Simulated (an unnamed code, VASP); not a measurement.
# Ga2Sb2CO in VASP and in the unnamed code

```
Sb Ga O C
1.0
     4.33438    0.00000    0.00000
    -2.16719    3.75368    0.00000
     0.00000    0.00000   23.61974
Sb Ga O C
2 2 1 1
Direct
  0.00000 0.00000 0.16935
  0.33333 0.66667 0.32597
  0.33333 0.66667 0.20681
  0.66667 0.33333 0.35859
  0.33333 0.66667 0.48983
  0.33333 0.66667 0.53852
```

Alike in both runs: task single point; functional PBE; dispersion D3(BJ); k mesh 6 × 6 × 1; occupations gaussian, width 0.1 eV; no spin polarisation.

```csv
,VASP,unnamed code
version,VASP 6.6.1,unnamed code
potentials or method,"VASP PAW PBE potentials, release 64 (Sb_d_GW, Ga_d, O, C)","scalar-relativistic, plane waves, PAW"
plane-wave cutoff (eV),520,420
valence electrons in the cell,66,66
```

The unnamed code gave:

| Item | Value |
| --- | --- |
| gap on the k mesh at the Fermi level (eV) | 0.02 |
| least direct gap on the mesh (eV) | 0.18 |
| rms of the force components (eV/Å) | 0.503 |

Task: Which values does VASP return?

Result: gap on the k mesh at the Fermi level (eV): 0.02; least direct gap on the mesh (eV): 0.18; rms of the force components (eV/Å): 0.234.

One of these differences is far larger than is usual between the two programs; its cause wasn't traced.

Neither program's run includes spin-orbit coupling. Noted on VASP's run: the standard files for N, O and F lose accuracy on very short bonds.

How long it took:

|  | VASP | unnamed code |
| --- | --- | --- |
| wall time | not given | 13 s |
| run on | 1 core | 1 thread |
| processor | Intel Xeon 6975P-C (Granite Rapids) | Arm Neoverse V1 |
| launch command | `mpirun -np 1 vasp_std > vasp.out` | `dft run input.yaml --threads 1 --pin off --max-ram 3072MiB --backend cpu --events-out ev --progress --plain --runs-dir out` |

Each time is that of a single run on a host shared with other jobs, which can slow it. A time includes anything else that the run computed. The unnamed code was a development build.
